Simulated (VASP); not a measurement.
# LuMnCdF (P4/nmm) in VASP: single point with PBE

Aim: the single point of LuMnCdF with PBE.

Program: VASP 6.6.1. These are calculated values, not measurements. Logs are shortened: lines on timing, memory, paths and dates and some standing lists are left out, and cuts for length are marked.

**1. The cell of the first run**

Symmetry: P4/nmm, No. 129, tetragonal system. Conventional cell: a = 4.107 Å, b = 4.107 Å, c = 9.340 Å, α = 90.00°, β = 90.00°, γ = 90.00°. Within 3.4 Å of Lu (site symmetry 4mm) lie 4 F at 2.58 Å and 4 Cd at 3.40 Å. Within 3.2 Å of Mn (site symmetry -4m2) lie 4 Cd at 2.46 Å and 4 Mn at 2.90 Å. Within 3.2 Å of Cd (site symmetry 4mm) lie 4 Mn at 2.46 Å. F (site symmetry -4m2) has 4 Lu at 2.58 Å and 4 F at 2.90 Å within 3.4 Å.

**2. Single point, PBE**

File INCAR:

```
PREC = Accurate
ENCUT = 700
EDIFF = 1E-6
ISMEAR = -1
SIGMA = 0.1
LREAL = False
LASPH = True
NELM = 120
ALGO = Normal
ISIF = 2
LWAVE = False
LCHARG = False
GGA = PE
NBANDS = 77
GGA_COMPAT = False
```

File KPOINTS:

```
regular mesh
0
Gamma
  5 5 2
```

File POSCAR:

```
LuMnCdF
1.0
    4.1071900000      0.0000000000      0.0000000000
    0.0000000000      4.1071900000      0.0000000000
    0.0000000000      0.0000000000      9.3400840000
Lu Mn Cd F
2 2 2 2
Direct
    0.2500000000      0.2500000000      0.3334300000
    0.7500000000      0.7500000000      0.6665700000
    0.2500000000      0.7500000000      0.0000000000
    0.7500000000      0.2500000000      0.0000000000
    0.7500000000      0.7500000000      0.1444000000
    0.2500000000      0.2500000000      0.8556000000
    0.2500000000      0.7500000000      0.5000000000
    0.7500000000      0.2500000000      0.5000000000
```

Potentials or basis: VASP PAW PBE potentials, release 64 (Lu, Mn_sv, Cd_sv_GW, F).

Run with:

```console
cat potpaw_PBE.64/Lu/POTCAR potpaw_PBE.64/Mn_sv/POTCAR potpaw_PBE.64/Cd_sv_GW/POTCAR potpaw_PBE.64/F/POTCAR > POTCAR
mpirun -np 1 vasp_std > vasp.out
```

OUTCAR:

```text
PREC = Accurate
   ENCUT = 700
   EDIFF = 1E-6
   ISMEAR = -1
   LREAL = False
   LASPH = True
   NELM = 120
   ISIF = 2
   GGA = PE

 ion  position               nearest neighbor table
   1  0.250  0.250  0.333-   7 2.58   8 2.58   7 2.58   8 2.58
   2  0.750  0.750  0.667-   7 2.58   8 2.58   8 2.58   7 2.58
   3  0.250  0.750  0.000-   5 2.46   6 2.46   6 2.46   5 2.46
   4  0.750  0.250  0.000-   5 2.46   6 2.46   5 2.46   6 2.46
   5  0.750  0.750  0.144-   3 2.46   4 2.46   4 2.46   3 2.46
   6  0.250  0.250  0.856-   3 2.46   4 2.46   3 2.46   4 2.46
   7  0.250  0.750  0.500-   1 2.58   2 2.58   1 2.58   2 2.58
   8  0.750  0.250  0.500-   1 2.58   2 2.58   2 2.58   1 2.58

  LATTYP: Found a simple tetragonal cell.
 ALAT       =     4.1071900000
 C/A-ratio  =     2.2740813062

  Lattice vectors:

 A1 = (   4.1071900000,   0.0000000000,   0.0000000000)
 A2 = (   0.0000000000,   4.1071900000,   0.0000000000)
 A3 = (   0.0000000000,   0.0000000000,   9.3400840000)

Analysis of symmetry for initial positions (statically):
=====================================================================
 Subroutine PRICEL returns:
 Original cell was already a primitive cell.

 Routine SETGRP: Setting up the symmetry group for a
 simple tetragonal supercell.

 Subroutine GETGRP returns: Found 16 space group operations
 (whereof  4 operations were pure point group operations)
 out of a pool of 16 trial point group operations.

The static configuration has the point symmetry C_2h.
 The point group associated with its full space group is D_4h.

Analysis of symmetry for dynamics (positions and initial velocities):
=====================================================================
 Subroutine PRICEL returns:
 Original cell was already a primitive cell.

 Routine SETGRP: Setting up the symmetry group for a
 simple tetragonal supercell.

 Subroutine GETGRP returns: Found 16 space group operations
 (whereof  4 operations were pure point group operations)
 out of a pool of 16 trial point group operations.

The dynamic configuration has the point symmetry C_2h.
 The point group associated with its full space group is D_4h.

 Subroutine INISYM returns: Found 16 space group operations
 (whereof  4 operations are pure point group operations),
 and found     1 'primitive' translations

----------------------------------------------------------------------------------------

                                     Primitive cell

  volume of cell :     157.5580

  direct lattice vectors                    reciprocal lattice vectors
     4.107190000  0.000000000  0.000000000     0.243475466  0.000000000  0.000000000
     0.000000000  4.107190000  0.000000000     0.000000000  0.243475466  0.000000000
     0.000000000  0.000000000  9.340084000     0.000000000  0.000000000  0.107065418

  length of vectors
     4.107190000  4.107190000  9.340084000     0.243475466  0.243475466  0.107065418

  position of ions in fractional coordinates (direct lattice)
     0.250000000  0.250000000  0.333430000
     0.750000000  0.750000000  0.666570000
     0.250000000  0.750000000  0.000000000
     0.750000000  0.250000000  0.000000000
     0.750000000  0.750000000  0.144400000
     0.250000000  0.250000000  0.855600000
     0.250000000  0.750000000  0.500000000
     0.750000000  0.250000000  0.500000000

  ion indices of the primitive-cell ions
   primitive index   ion index
                 1           1
                 2           2
                 3           3
                 4           4
                 5           5
                 6           6
                 7           7
                 8           8

----------------------------------------------------------------------------------------

 KPOINTS: regular mesh

Automatic generation of k-mesh.
 Grid dimensions read from file:
 generate k-points for:    5    5    2

 Generating k-lattice:

  Cartesian coordinates                     Fractional coordinates (reciprocal lattice)
     0.048695093  0.000000000  0.000000000     0.200000000  0.000000000  0.000000000
     0.000000000  0.048695093  0.000000000     0.000000000  0.200000000  0.000000000
     0.000000000  0.000000000  0.053532709     0.000000000  0.000000000  0.500000000

  Length of vectors
     0.048695093  0.048695093  0.053532709

  Shift w.r.t. Gamma in fractional coordinates (k-lattice)
     0.000000000  0.000000000  0.000000000

 Subroutine IBZKPT returns following result:
 ===========================================

 Found     12 irreducible k-points:

 Following reciprocal coordinates:
            Coordinates               Weight
  0.000000  0.000000  0.000000      1.000000
  0.200000  0.000000  0.000000      4.000000
  0.400000  0.000000  0.000000      4.000000
  0.200000  0.200000  0.000000      4.000000
  0.400000  0.200000  0.000000      8.000000
  0.400000  0.400000  0.000000      4.000000
  0.000000  0.000000  0.500000      1.000000
  0.200000  0.000000  0.500000      4.000000
  0.400000  0.000000  0.500000      4.000000
  0.200000  0.200000  0.500000      4.000000
  0.400000  0.200000  0.500000      8.000000
  0.400000  0.400000  0.500000      4.000000
   k-points           NKPTS =     12   k-points in BZ     NKDIM =     12   number of bands    NBANDS=     77
   number of dos      NEDOS =    301   number of ions     NIONS =      8
   total plane-waves  NPLWV = 108864
   dimension x,y,z NGX =    36 NGY =   36 NGZ =   84
   dimension x,y,z NGXF=    72 NGYF=   72 NGZF=  168
   ions per type =               2   2   2   2
   NGX,Y,Z   is equivalent  to a cutoff of  14.57, 14.57, 14.95 a.u.
   NGXF,Y,Z  is equivalent  to a cutoff of  29.14, 29.14, 29.90 a.u.
 SYSTEM =  unknown system
   PREC   = accura    normal or accurate (medium, high low for compatibility)
   ISTART =      0    job   : 0-new  1-cont  2-samecut
   ICHARG =      2    charge: 1-file 2-atom 10-const
   ISPIN  =      1    spin polarized calculation?
   LNONCOLLINEAR =      F non collinear calculations
   LSORBIT =      F    spin-orbit coupling
   LASPH  =      T    aspherical Exc in radial PAW
   ENCUT  =  700.0 eV  51.45 Ry    7.17 a.u.   8.86  8.86 20.15*2*pi/ulx,y,z
   NELM   =    120;   NELMIN=  2; NELMDL= -5     # of ELM steps
   EDIFF  = 0.1E-05   stopping-criterion for ELM
   LREAL  =      F    real-space projection
   EDIFFG = 0.1E-04   stopping-criterion for IOM
   NSW    =      0    number of steps for IOM
   IBRION =     -1    ionic relax: 0-MD 1-quasi-New 2-CG
   NFREE  =      0    steps in history (QN), initial steepest desc. (CG)
   ISIF   =      2    stress and relaxation
   ISYM   =      2    0-nonsym 1-usesym 2-fastsym
   POTIM  = 0.5000    time-step for ionic-motion
   TEBEG  =    0.0;   TEEND  =   0.0 temperature during run
   PSTRESS=    0.0 pullay stress
   NELECT =     134.0000    total number of electrons
   NUPDOWN=      -1.0000    fix difference up-down
   EMIN   =  10.00;   EMAX   =-10.00  energy-range for DOS
   EFERMI =   0.00;   METHOD = LEGACY
   ISMEAR =    -1;   SIGMA  =   0.10  broadening in eV -4-tet -1-fermi 0-gaus
   EFERMI_NEDOS =   21; number of points for ismear=-14 and -15
   IALGO  =     38    algorithm
   IMIX   =      4    mixing-type and parameters
     AMIX     =   0.40;   BMIX     =  1.00
     AMIX_MAG =   1.60;   BMIX_MAG =  1.00
  volume/ion in A,a.u.               =      19.69       132.91
  Fermi-wavevector in a.u.,A,eV,Ry     =   1.551064  2.931085 32.732878  2.405799
  Thomas-Fermi vector in A             =   2.655637
   LORBIT       =      0    0 simple, 1 ext, 2 COOP (PROOUT), +10 PAW based schemes
   GGA     = PE    functional components
   LHFCALC =     F    Hartree Fock is set to
   AEXX    =    0.0000 exact exchange contribution
   IVDW    =     0    specifies the selected vdW correction
   LEPSILON=     F    determine dielectric tensor
   LRPA    =     F    only Hartree local field effects (RPA)
 non-spin polarized calculation
  energy-cutoff  :      700.00
  volume of cell :      157.56
 maximum number of plane-waves:      6658
 NGX is ok and might be reduce to    36
   NGX = 17   NGY = 17   NGZ = 41

 number of electron     133.9999989 magnetization

 Free energy of the ion-electron system (eV)
  ---------------------------------------------------
  ext. energy  EPLUGINS =         0.00000000
  ---------------------------------------------------
  free energy    TOTEN  =       -37.03339181 eV

  energy without entropy =      -36.65997699  energy(sigma->0) =      -36.84668440

 E-fermi :   4.9848     XC(G=0): -10.6803

 val. band max:        4.9839742886   @ k =   0.0000   0.0000   0.5000
 cond. band min:       4.9855880744   @ k =   0.4000   0.0000   0.0000
 fundamental gap:      0.0016137857
 Fermi energy:         4.9848392652

 k-point     1 :       0.0000    0.0000    0.0000
  band No.  band energies     occupation
      1     -97.7262      2.00000
      2     -97.7261      2.00000
      3     -73.8440      2.00000
      4     -73.8298      2.00000
      5     -58.7659      2.00000
      6     -58.7655      2.00000
[... 69 lines left out ...]
     76       7.3188      0.00000
     77       7.7243      0.00000

 k-point     2 :       0.2000    0.0000    0.0000
  band No.  band energies     occupation
      1     -97.7262      2.00000
      2     -97.7262      2.00000
      3     -73.8427      2.00000
      4     -73.8312      2.00000
      5     -58.7660      2.00000
      6     -58.7656      2.00000
[... 69 lines left out ...]
     76       7.0189      0.00000
     77       7.7103      0.00000

 k-point     3 :       0.4000    0.0000    0.0000
  band No.  band energies     occupation
      1     -97.7262      2.00000
      2     -97.7262      2.00000
      3     -73.8392      2.00000
      4     -73.8348      2.00000
      5     -58.7661      2.00000
      6     -58.7660      2.00000
[... 69 lines left out ...]
     76       7.0141      0.00000
     77       7.8805      0.00000

 k-point     4 :       0.2000    0.2000    0.0000
  band No.  band energies     occupation
      1     -97.7262      2.00000
      2     -97.7262      2.00000
      3     -73.8416      2.00000
      4     -73.8323      2.00000
      5     -58.7661      2.00000
      6     -58.7658      2.00000
[... 69 lines left out ...]
     76       6.9450      0.00000
     77       7.2358      0.00000

 k-point     5 :       0.4000    0.2000    0.0000
  band No.  band energies     occupation
      1     -97.7262      2.00000
      2     -97.7262      2.00000
      3     -73.8388      2.00000
      4     -73.8353      2.00000
      5     -58.7662      2.00000
      6     -58.7661      2.00000
[... 69 lines left out ...]
     76       7.2453      0.00000
     77       7.3477      0.00000

 k-point     6 :       0.4000    0.4000    0.0000
  band No.  band energies     occupation
      1     -97.7262      2.00000
      2     -97.7262      2.00000
      3     -73.8378      2.00000
      4     -73.8364      2.00000
      5     -58.7664      2.00000
      6     -58.7664      2.00000
[... 69 lines left out ...]
     76       7.5510      0.00000
     77       7.7905      0.00000

 k-point     7 :       0.0000    0.0000    0.5000
  band No.  band energies     occupation
      1     -97.7262      2.00000
      2     -97.7262      2.00000
      3     -73.8440      2.00000
      4     -73.8298      2.00000
      5     -58.7659      2.00000
      6     -58.7654      2.00000
[... 69 lines left out ...]
     76       7.3092      0.00000
     77       7.4565      0.00000

 k-point     8 :       0.2000    0.0000    0.5000
  band No.  band energies     occupation
      1     -97.7262      2.00000
      2     -97.7262      2.00000
      3     -73.8427      2.00000
      4     -73.8312      2.00000
      5     -58.7660      2.00000
      6     -58.7656      2.00000
[... 69 lines left out ...]
     76       7.3575      0.00000
     77       7.4326      0.00000

 k-point     9 :       0.4000    0.0000    0.5000
  band No.  band energies     occupation
      1     -97.7262      2.00000
      2     -97.7262      2.00000
      3     -73.8392      2.00000
      4     -73.8348      2.00000
      5     -58.7661      2.00000
      6     -58.7660      2.00000
[... 69 lines left out ...]
     76       7.5036      0.00000
     77       7.7966      0.00000

 k-point    10 :       0.2000    0.2000    0.5000
  band No.  band energies     occupation
      1     -97.7262      2.00000
      2     -97.7262      2.00000
      3     -73.8416      2.00000
      4     -73.8323      2.00000
      5     -58.7661      2.00000
      6     -58.7658      2.00000
[... 69 lines left out ...]
     76       7.4664      0.00000
     77       7.6831      0.00000

 k-point    11 :       0.4000    0.2000    0.5000
  band No.  band energies     occupation
      1     -97.7262      2.00000
      2     -97.7262      2.00000
      3     -73.8388      2.00000
      4     -73.8353      2.00000
      5     -58.7662      2.00000
      6     -58.7661      2.00000
[... 69 lines left out ...]
     76       7.3155      0.00000
     77       7.5764      0.00000

 k-point    12 :       0.4000    0.4000    0.5000
  band No.  band energies     occupation
      1     -97.7262      2.00000
      2     -97.7262      2.00000
      3     -73.8378      2.00000
      4     -73.8364      2.00000
      5     -58.7664      2.00000
      6     -58.7664      2.00000
[... 69 lines left out ...]
     76       7.6792      0.00000
     77       7.7606      0.00000

------------------------ aborting loop because EDIFF is reached ----------------------------------------

  FORCE on cell =-STRESS in cart. coord.  units (eV):
  Direction    XX          YY          ZZ          XY          YZ          ZX
  --------------------------------------------------------------------------------------
  -------------------------------------------------------------------------------------
  Total       -3.7841518     -3.7841518     -5.9465192      0.0000000     -0.0000000     -0.0000000
  in kB      -38.4803273    -38.4803273    -60.4690348      0.0000000     -0.0000000     -0.0000000
  external PRESSURE =     -45.8098965 kB  Pullay stress =       0.0000000 kB

 VOLUME and BASIS-vectors are now :
 -----------------------------------------------------------------------------
  energy-cutoff  :      700.00
  volume of cell :      157.56
      direct lattice vectors                 reciprocal lattice vectors
     4.107190000  0.000000000  0.000000000     0.243475466  0.000000000  0.000000000
     0.000000000  4.107190000  0.000000000     0.000000000  0.243475466  0.000000000
     0.000000000  0.000000000  9.340084000     0.000000000  0.000000000  0.107065418

 POSITION                                       TOTAL-FORCE (eV/Angst)
 -----------------------------------------------------------------------------------
      1.02680      1.02680      3.11426        -0.000000      0.000000     -0.803609
      3.08039      3.08039      6.22582         0.000000      0.000000      0.803609
      1.02680      3.08039      0.00000        -0.000000     -0.000000     -0.000000
      3.08039      1.02680      0.00000         0.000000      0.000000      0.000000
      3.08039      3.08039      1.34871        -0.000000      0.000000      3.307306
      1.02680      1.02680      7.99138         0.000000      0.000000     -3.307306
      1.02680      3.08039      4.67004        -0.000000      0.000000      0.000000
      3.08039      1.02680      4.67004         0.000000      0.000000      0.000000
 -----------------------------------------------------------------------------------
    total drift:                                0.000000      0.000000      0.000000

  FREE ENERGIE OF THE ION-ELECTRON SYSTEM (eV)
  ---------------------------------------------------
  free  energy   TOTEN  =       -37.0333918148 eV

  energy  without entropy=      -36.6599769923  energy(sigma->0) =      -36.84668440
```

Run time: 10 min. Hardware: 1 thread of AMD EPYC 7R43 (Zen 3), shared host; peak memory 0.43 GiB.

Results:

* Free energy: -37.0334 eV
* Pressure: -4.6 GPa
* Largest force: 3.307 eV/Å
* Band gap on the k mesh: zero (bands 67 and 68 overlap by 0.38 eV)

Forces on the atoms (eV/Å):
```
Lu   0.000  0.000 -0.804
Lu   0.000  0.000  0.804
Mn   0.000  0.000  0.000
Mn   0.000  0.000  0.000
Cd   0.000  0.000  3.307
Cd   0.000  0.000 -3.307
F    0.000  0.000  0.000
F    0.000  0.000  0.000
```

Caveat: the cell stands under tension; spin-orbit coupling is left out, which moves the levels of the heavy elements; the run has no spin polarisation; forces of over 1 eV/Å act on the atoms, so gaps and moduli don't describe the material at rest. Spin polarisation is off, so any magnetic state and its effect on volume and gap are missing.
